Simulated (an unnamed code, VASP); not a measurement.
Two plane-wave programs on Bi2Se3

File INCAR:

```
ALGO     = Normal         # electronic algorithm
EDIFF    = 1E-6           # SCF threshold, eV
ENCUT    = 520            # plane-wave cutoff, eV
GGA      = PS             # functional
ISIF     = 2              # what is computed and relaxed
ISMEAR   = 0              # smearing method
LASPH    = T              # aspherical terms in the spheres
LCHARG   = F              # write CHGCAR
LREAL    = F              # projectors in reciprocal space
LWAVE    = F              # write WAVECAR
NBANDS   = 32             # bands
NELM     = 80             # most SCF steps
PREC     = Accurate       # precision mode
SIGMA    = 0.01           # smearing width, eV
```

Contents of KPOINTS:

```
k-points
0
Gamma
  6 6 6
```

POSCAR

```
Bi2Se3
1.0
    2.1076907050      1.2168757118      9.7120973400
   -2.1076907050      1.2168757118      9.7120973400
    0.0000000000     -2.4337514236      9.7120973400
Bi Se
2 3
Direct
    0.4008000000      0.4008000000      0.4008000000
    0.5992000000      0.5992000000      0.5992000000
    0.0000000000      0.0000000000      0.0000000000
    0.2117000000      0.2117000000      0.2117000000
    0.7883000000      0.7883000000      0.7883000000
```

Input for the unnamed code:

```yaml
crystal:
  lattice:
    - [2.1076907049609743, 1.2168757118078355, 9.712097340022812]
    - [-2.1076907049609743, 1.2168757118078355, 9.712097340022812]
    - [0.0, -2.433751423615671, 9.712097340022812]
  atoms:
    - { symbol: Bi, position: [0.4008, 0.4008, 0.4008] }
    - { symbol: Bi, position: [0.5992, 0.5992, 0.5992] }
    - { symbol: Se, position: [0.0, 0.0, 0.0] }
    - { symbol: Se, position: [0.2117, 0.2117, 0.2117] }
    - { symbol: Se, position: [0.7883, 0.7883, 0.7883] }
basis:
  ecutwfc: 517.016338673772
kpoints:
  mp_grid:
    grid: [6, 6, 6]
hamiltonian:
  xc: pbesol
scf:
  occupations:
    method: fixed
output:
  stress: true
```

Alike in both runs: task single point; functional PBEsol; k mesh 6 × 6 × 6; no spin polarisation.

|  | VASP | unnamed code |
| --- | --- | --- |
| version | VASP 6.6.1 | unnamed code |
| potentials or method | VASP PAW PBE potentials, release 64 (Bi_d, Se), cutoff 520 eV | plane waves, PAW |
| occupations | gaussian, width 0.01 eV | fixed |
| valence electrons in the cell | 48 | 78 |

```csv
,VASP,unnamed code,unnamed code less VASP
pressure (GPa),-3.2,-3.2,-0.03
"traceless stress, the component that is largest in VASP (GPa)",0.07,0.07,-0.001
```

VASP's potentials were made for PBE, not for PBEsol. VASP's potentials hold 48 valence electrons a cell and the unnamed code's 78, so a difference there can come from the potentials and not from the codes.

Spin-orbit coupling is off throughout.
